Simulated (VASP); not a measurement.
Wanted: the native input for a VASP 6.6.1 run.

| Quantity | Value |
| --- | --- |
| Task | single point |
| Functional | PBE |
| Potentials or basis | VASP PAW PBE potentials, release 64 (N, Ni) |
| Cutoff | 600 eV |
| k mesh | 3 × 3 × 3 |
| Occupations | fermi-dirac, width 0.15 eV |
| Spin | collinear spin, ferromagnetic start |
| Starting moments | [0.0, 0.8, 0.8] μB |
| Hubbard terms | Ni d U = 6.0 eV |
| Dipole correction | no |
| Further INCAR settings | ALGO = Normal; EDIFF = 1e-06; NBANDS = 24 |

The structure of Ni2N lies in POSCAR:

```
Ni2N
1.0
    2.9069400000      0.0353770000      0.1093870000
   -1.4228330000      2.4322780000     -0.0353580000
    0.1786280000      0.0364600000      4.6800530000
N Ni
1 2
Direct
    0.4670610000      0.2991790000      0.1137510000
    0.8108850000      1.0420830000      0.4041760000
    1.1310550000      0.5800810000      0.8533160000
```

One way to write it, as run:

INCAR

```
PREC = Accurate ; ENCUT = 600
EDIFF = 1E-6 ; ISMEAR = -1
SIGMA = 0.15 ; LREAL = False
LASPH = True ; NELM = 200
ALGO = Normal ; ISIF = 2
LWAVE = False ; LCHARG = False
ISPIN = 2 ; MAGMOM = 0 0.8 0.8
LORBIT = 11 ; LMAXMIX = 4
LDAU = True ; LDAUTYPE = 2
LDAUL = -1 2 ; LDAUU = 0 6
LDAUJ = 0 0 ; LDAUPRINT = 1
GGA = PE ; NBANDS = 24
GGA_COMPAT = False
```

KPOINTS

```
regular mesh
0
Gamma
  3 3 3
```

Potentials or basis: VASP PAW PBE potentials, release 64 (N, Ni).

Command:

```console
$ cat potpaw_PBE.64/N/POTCAR potpaw_PBE.64/Ni/POTCAR > POTCAR
$ mpirun -np 1 vasp_std > vasp.out
```

It gave:

The pressure is -14.7 GPa. The largest force is 1.240 eV/Å. The net moment is 1.35 μB per cell, the site moments are N -0.37; Ni +0.84, +1.05 μB and the valence electrons inside the program's atomic spheres are N 3.53; Ni 9.18, 9.22.

Caveat: the k points lie up to 0.85 Å⁻¹ apart, too coarse for converged energies, forces and pressures; forces of over 1 eV/Å act on the atoms, so gaps and moduli don't describe the material at rest.

Wall time 110 s on 1 thread of Intel Xeon 8481C (shared host), peak memory 0.18 GiB.
